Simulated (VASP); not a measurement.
Runs of VASP 6.6.1 on Co. The structure is that of space group I4_1/amd (No. 141), or close to it. The cells are those of the table. 

```csv
cell,k mesh,gap on the mesh (eV),pressure (GPa)
"a = 3.240, b = 3.240, c = 3.241 Å, angles 98.0, 98.0, 136.2°, 2 atoms",16 × 16 × 11,none,17.5
"a = 3.331, b = 3.331, c = 3.332 Å, angles 98.0, 98.0, 136.2°, 2 atoms",16 × 16 × 11,none,-0.3
"a = 3.286, b = 3.286, c = 3.287 Å, angles 98.0, 98.0, 136.2°, 2 atoms",16 × 16 × 11,none,(a)
"a = 3.331, b = 3.331, c = 3.332 Å, angles 98.0, 98.0, 136.2°, 2 atoms",15 × 15 × 10,none,-0.3
"a = 3.192, b = 3.192, c = 3.193 Å, angles 98.0, 98.0, 136.2°, 2 atoms",16 × 16 × 11,none,30.1
```

Alike in all rows: task single point; level BLYP; potentials or basis VASP PAW PBE potentials, release 64 (Co); no spin polarisation; cutoff (eV) 520; smearing fermi-dirac 0.1 eV.

Problem. Estimate the missing entries.

Solution. (a) 7.6.

Caveats: the PAW data sets were made with another functional, which shifts forces and pressure a little; the run has no spin polarisation.

A gap of «none» marks levels without a gap at the run's occupations.

Timing: 5 timed runs behind this (BLYP single point; inputs of 2 atoms) took 96 s to 13 min of wall time each (median 2.1 min), on one MPI rank of Intel Xeon Platinum 8375C (Ice Lake) or Intel Xeon Platinum 8559C (Emerald Rapids). Launch command: `mpirun -np 1 vasp_std > vasp.out`. The hosts were shared with other jobs.
